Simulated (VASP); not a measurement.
# ZrTlF6 (Fm-3m) in VASP: single point with PBE

Aim: the single point of ZrTlF6 with PBE.

All numbers are computed with VASP 6.6.1; they aren't measurements. Logs are shortened: lines on timing, memory, paths and dates and some standing lists are left out, and cuts for length are marked.

### 1 The cell of the first run

Symmetry: Fm-3m, No. 225, cubic system. The conventional cell has a = 8.892 Å, b = 8.892 Å, c = 8.892 Å, α = 90.00°, β = 90.00°, γ = 90.00°. Zr (site symmetry m-3m) has 6 F at 2.02 Å within 2.7 Å. Within 3.2 Å of Tl (site symmetry m-3m) lie 6 F at 2.42 Å. Within 2.7 Å of F (site symmetry 4mm) lie 1 Zr at 2.02 Å and 1 Tl at 2.42 Å.

### 2 Single point, PBE, collinear spin

INCAR reads:

```
SYSTEM = ZrTlF6
PREC = Accurate
ENCUT = 1350
EDIFF = 1E-6
ISMEAR = 0
SIGMA = 0.1
LREAL = .False.
LASPH = .True.
NELM = 200
ALGO = Normal
ISIF = 2
LWAVE = .False.
LCHARG = .False.
ISPIN = 2
MAGMOM = 1 0 0 0 0 0 0 0
LORBIT = 11
LMAXMIX = 4
GGA = PE
NBANDS = 48
GGA_COMPAT = .False.
```

KPOINTS reads:

```
regular mesh
0
Gamma
  4 4 4
  0 0 0
```

POSCAR reads:

```
ZrTlF6
1.0
    0.0000000000      4.4461967000      4.4461967000
    4.4461967000      0.0000000000      4.4461967000
    4.4461967000      4.4461967000      0.0000000000
Zr Tl F
1 1 6
Direct
    0.0000000000      0.0000000000      0.0000000000
    0.5000000000      0.5000000000      0.5000000000
    0.7722940000      0.2277060000      0.2277060000
    0.2277060000      0.7722940000      0.7722940000
    0.2277060000      0.7722940000      0.2277060000
    0.7722940000      0.2277060000      0.7722940000
    0.2277060000      0.2277060000      0.7722940000
    0.7722940000      0.7722940000      0.2277060000
```

Potentials or basis: VASP PAW PBE potentials, release 64 (Zr_sv, Tl_d, F_h).

Started as:

```sh
cat potpaw_PBE.64/Zr_sv/POTCAR potpaw_PBE.64/Tl_d/POTCAR potpaw_PBE.64/F_h/POTCAR > POTCAR
mpirun -np 1 vasp_std > vasp.out
```

OUTCAR:

```text
SYSTEM = ZrTlF6
   PREC = Accurate
   ENCUT = 1350
   EDIFF = 1E-6
   ISMEAR = 0
   LREAL = .False.
   LASPH = .True.
   NELM = 200
   ISIF = 2
   ISPIN = 2
   LORBIT = 11
   GGA = PE

 ion  position               nearest neighbor table
   1  0.000  0.000  0.000-   3 2.02   4 2.02   5 2.02   6 2.02   7 2.02   8 2.02
   2  0.500  0.500  0.500-   3 2.42   4 2.42   5 2.42   6 2.42   7 2.42   8 2.42
   3  0.772  0.228  0.228-   1 2.02   2 2.42
   4  0.228  0.772  0.772-   1 2.02   2 2.42
   5  0.228  0.772  0.228-   1 2.02   2 2.42
   6  0.772  0.228  0.772-   1 2.02   2 2.42
   7  0.228  0.228  0.772-   1 2.02   2 2.42
   8  0.772  0.772  0.228-   1 2.02   2 2.42

  LATTYP: Found a face centered cubic cell.
 ALAT       =     8.8923934000

  Lattice vectors:

 A1 = (   0.0000000000,   4.4461967000,   4.4461967000)
 A2 = (   4.4461967000,   0.0000000000,   4.4461967000)
 A3 = (   4.4461967000,   4.4461967000,   0.0000000000)

Analysis of symmetry for initial positions (statically):
=====================================================================
 Subroutine PRICEL returns:
 Original cell was already a primitive cell.

 Routine SETGRP: Setting up the symmetry group for a
 face centered cubic supercell.

 Subroutine GETGRP returns: Found 48 space group operations
 (whereof 48 operations were pure point group operations)
 out of a pool of 48 trial point group operations.

The static configuration has the point symmetry O_h .

Analysis of symmetry for dynamics (positions and initial velocities):
=====================================================================
 Subroutine PRICEL returns:
 Original cell was already a primitive cell.

 Routine SETGRP: Setting up the symmetry group for a
 face centered cubic supercell.

 Subroutine GETGRP returns: Found 48 space group operations
 (whereof 48 operations were pure point group operations)
 out of a pool of 48 trial point group operations.

The dynamic configuration has the point symmetry O_h .

Analysis of structural, dynamic, and magnetic symmetry:
=====================================================================
 Subroutine PRICEL returns:
 Original cell was already a primitive cell.

 Routine SETGRP: Setting up the symmetry group for a
 face centered cubic supercell.

 Subroutine GETGRP returns: Found 48 space group operations
 (whereof 48 operations were pure point group operations)
 out of a pool of 48 trial point group operations.

The overall configuration has the point symmetry O_h .

 Subroutine INISYM returns: Found 48 space group operations
 (whereof 48 operations are pure point group operations),
 and found     1 'primitive' translations

----------------------------------------------------------------------------------------

                                     Primitive cell

  volume of cell :     175.7907

  direct lattice vectors                    reciprocal lattice vectors
     0.000000000  4.446196700  4.446196700    -0.112455664  0.112455664  0.112455664
     4.446196700  0.000000000  4.446196700     0.112455664 -0.112455664  0.112455664
     4.446196700  4.446196700  0.000000000     0.112455664  0.112455664 -0.112455664

  length of vectors
     6.287871674  6.287871674  6.287871674     0.194778923  0.194778923  0.194778923

  position of ions in fractional coordinates (direct lattice)
     0.000000000  0.000000000  0.000000000
     0.500000000  0.500000000  0.500000000
     0.772294000  0.227706000  0.227706000
     0.227706000  0.772294000  0.772294000
     0.227706000  0.772294000  0.227706000
     0.772294000  0.227706000  0.772294000
     0.227706000  0.227706000  0.772294000
     0.772294000  0.772294000  0.227706000

  ion indices of the primitive-cell ions
   primitive index   ion index
                 1           1
                 2           2
                 3           3
                 4           4
[... 41 lines left out ...]
   k-points           NKPTS =      8   k-points in BZ     NKDIM =      8   number of bands    NBANDS=     48
   number of dos      NEDOS =    301   number of ions     NIONS =      8
   total plane-waves  NPLWV = 512000
   dimension x,y,z NGX =    80 NGY =   80 NGZ =   80
   dimension x,y,z NGXF=   160 NGYF=  160 NGZF=  160
   ions per type =               1   1   6
   NGX,Y,Z   is equivalent  to a cutoff of  21.15, 21.15, 21.15 a.u.
   NGXF,Y,Z  is equivalent  to a cutoff of  42.30, 42.30, 42.30 a.u.
 SYSTEM =  ZrTlF6
   PREC   = accura    normal or accurate (medium, high low for compatibility)
   ISTART =      0    job   : 0-new  1-cont  2-samecut
   ICHARG =      2    charge: 1-file 2-atom 10-const
   ISPIN  =      2    spin polarized calculation?
   LNONCOLLINEAR =      F non collinear calculations
   LSORBIT =      F    spin-orbit coupling
   LASPH  =      T    aspherical Exc in radial PAW
   ENCUT  = 1350.0 eV  99.22 Ry    9.96 a.u.  18.84 18.84 18.84*2*pi/ulx,y,z
   NELM   =    200;   NELMIN=  2; NELMDL= -5     # of ELM steps
   EDIFF  = 0.1E-05   stopping-criterion for ELM
   LREAL  =      F    real-space projection
   EDIFFG = 0.1E-04   stopping-criterion for IOM
   NSW    =      0    number of steps for IOM
   IBRION =     -1    ionic relax: 0-MD 1-quasi-New 2-CG
   NFREE  =      0    steps in history (QN), initial steepest desc. (CG)
   ISIF   =      2    stress and relaxation
   ISYM   =      2    0-nonsym 1-usesym 2-fastsym
   POTIM  = 0.5000    time-step for ionic-motion
   TEBEG  =    0.0;   TEEND  =   0.0 temperature during run
   PSTRESS=    0.0 pullay stress
   NELECT =      67.0000    total number of electrons
   NUPDOWN=      -1.0000    fix difference up-down
   EMIN   =  10.00;   EMAX   =-10.00  energy-range for DOS
   EFERMI =   0.00;   METHOD = LEGACY
   ISMEAR =     0;   SIGMA  =   0.10  broadening in eV -4-tet -1-fermi 0-gaus
   EFERMI_NEDOS =   21; number of points for ismear=-14 and -15
   IALGO  =     38    algorithm
   IMIX   =      4    mixing-type and parameters
     AMIX     =   0.40;   BMIX     =  1.00
     AMIX_MAG =   1.60;   BMIX_MAG =  1.00
  volume/ion in A,a.u.               =      21.97       148.29
  Fermi-wavevector in a.u.,A,eV,Ry     =   1.186955  2.243021 19.168749  1.408863
  Thomas-Fermi vector in A             =   2.323117
   LORBIT       =     11    0 simple, 1 ext, 2 COOP (PROOUT), +10 PAW based schemes
   GGA     = PE    functional components
   LHFCALC =     F    Hartree Fock is set to
   AEXX    =    0.0000 exact exchange contribution
   IVDW    =     0    specifies the selected vdW correction
   LEPSILON=     F    determine dielectric tensor
   LRPA    =     F    only Hartree local field effects (RPA)
 spin polarized calculation
 Gauss-broadening in eV      SIGMA  =   0.10
  energy-cutoff  :     1350.00
  volume of cell :      175.79
 maximum number of plane-waves:     19844
 NGX is ok and might be reduce to    80

 number of electron      66.9999991 magnetization       0.0307482

 number of electron      66.9999991 magnetization      -0.0026459

 Free energy of the ion-electron system (eV)
  ---------------------------------------------------
  ext. energy  EPLUGINS =         0.00000000
  ---------------------------------------------------
  free energy    TOTEN  =       -45.29249967 eV

  energy without entropy =      -45.26421981  energy(sigma->0) =      -45.27835974

 E-fermi :  -0.7537     XC(G=0):  -7.2850

 val. band max:       -0.7819753472   @ k =   0.5000   0.2500   0.0000
 cond. band min:      -0.6764112986   @ k =   0.2500   0.0000   0.0000
 fundamental gap:      0.1055640486
 Fermi energy:        -0.7537434677

 spin component 1

 k-point     1 :       0.0000    0.0000    0.0000
  band No.  band energies     occupation
      1     -49.3774      1.00000
      2     -27.8968      1.00000
      3     -27.8968      1.00000
      4     -27.8968      1.00000
      5     -23.0414      1.00000
      6     -22.9752      1.00000
[... 373 lines left out ...]
     44       8.6951      0.00000
     45       8.8531      0.00000
 Fermi energy:        -0.7537434677

 spin component 2

 k-point     1 :       0.0000    0.0000    0.0000
  band No.  band energies     occupation
      1     -49.3776      1.00000
      2     -27.8970      1.00000
      3     -27.8970      1.00000
      4     -27.8970      1.00000
      5     -23.0417      1.00000
      6     -22.9755      1.00000
[... 373 lines left out ...]
     44       8.6945      0.00000
     45       8.8530      0.00000
 [bands above 45 left out]

------------------------ aborting loop because EDIFF is reached ----------------------------------------

  FORCE on cell =-STRESS in cart. coord.  units (eV):
  Direction    XX          YY          ZZ          XY          YZ          ZX
  --------------------------------------------------------------------------------------
  -------------------------------------------------------------------------------------
  Total       -0.1578604     -0.1578604     -0.1578604      0.0000000     -0.0000000      0.0000000
  in kB       -1.4387578     -1.4387578     -1.4387578      0.0000000     -0.0000000      0.0000000
  external PRESSURE =      -1.4387578 kB  Pullay stress =       0.0000000 kB

 VOLUME and BASIS-vectors are now :
 -----------------------------------------------------------------------------
  energy-cutoff  :     1350.00
  volume of cell :      175.79
      direct lattice vectors                 reciprocal lattice vectors
     0.000000000  4.446196700  4.446196700    -0.112455664  0.112455664  0.112455664
     4.446196700  0.000000000  4.446196700     0.112455664 -0.112455664  0.112455664
     4.446196700  4.446196700  0.000000000     0.112455664  0.112455664 -0.112455664

 POSITION                                       TOTAL-FORCE (eV/Angst)
 -----------------------------------------------------------------------------------
      0.00000      0.00000      0.00000         0.000000      0.000000      0.000000
      4.44620      4.44620      4.44620         0.000000      0.000000      0.000000
      2.02485      4.44620      4.44620         0.040645      0.000000      0.000000
      6.86754      4.44620      4.44620        -0.040645      0.000000      0.000000
      4.44620      2.02485      4.44620         0.000000      0.040645      0.000000
      4.44620      6.86754      4.44620         0.000000     -0.040645      0.000000
      4.44620      4.44620      2.02485         0.000000      0.000000      0.040645
      4.44620      4.44620      6.86754         0.000000      0.000000     -0.040645
 -----------------------------------------------------------------------------------
    total drift:                                0.000000      0.000000      0.000000

  FREE ENERGIE OF THE ION-ELECTRON SYSTEM (eV)
  ---------------------------------------------------
  free  energy   TOTEN  =       -45.2924996694 eV

  energy  without entropy=      -45.2642198141  energy(sigma->0) =      -45.27835974

 total charge

# of ion       s       p       d       tot
------------------------------------------
    1        2.173   6.069   1.300   9.542
    2        0.977   0.192   9.758  10.927
    3        1.296   3.198   0.000   4.494
    4        1.296   3.198   0.000   4.494
    5        1.296   3.198   0.000   4.494
    6        1.296   3.198   0.000   4.494
    7        1.296   3.198   0.000   4.494
    8        1.296   3.198   0.000   4.494
--------------------------------------------------
tot         10.925  25.450  11.058  47.432

 magnetization (x)

# of ion       s       p       d       tot
------------------------------------------
    1       -0.000  -0.000  -0.000  -0.000
    2       -0.002  -0.000  -0.000  -0.002
    3       -0.000  -0.000   0.000  -0.000
    4       -0.000  -0.000   0.000  -0.000
    5       -0.000  -0.000   0.000  -0.000
    6       -0.000  -0.000   0.000  -0.000
    7       -0.000  -0.000   0.000  -0.000
    8       -0.000  -0.000   0.000  -0.000
--------------------------------------------------
tot         -0.002  -0.001  -0.000  -0.003
```

Wall time 10 min (1 thread of AMD EPYC 9R45 (Zen 5), shared host); peak memory 1.5 GiB.

Results:

| Quantity | Value |
| --- | --- |
| Free energy | -45.2925 eV |
| Pressure | -0.1 GPa |
| Largest force | 0.041 eV/Å |
| Net moment | 0.00 μB per cell |
| Valence electrons inside the program's atomic spheres | Zr 9.54; Tl 10.93; F 4.49 |

Forces on the atoms (eV/Å):
```
Zr   0.000  0.000  0.000
Tl   0.000  0.000  0.000
F    0.041  0.000  0.000
F   -0.041  0.000  0.000
F    0.000  0.041  0.000
F    0.000 -0.041  0.000
F    0.000  0.000  0.041
F    0.000  0.000 -0.041
```

Caveat: spin-orbit coupling is left out, which moves the levels of the heavy elements.
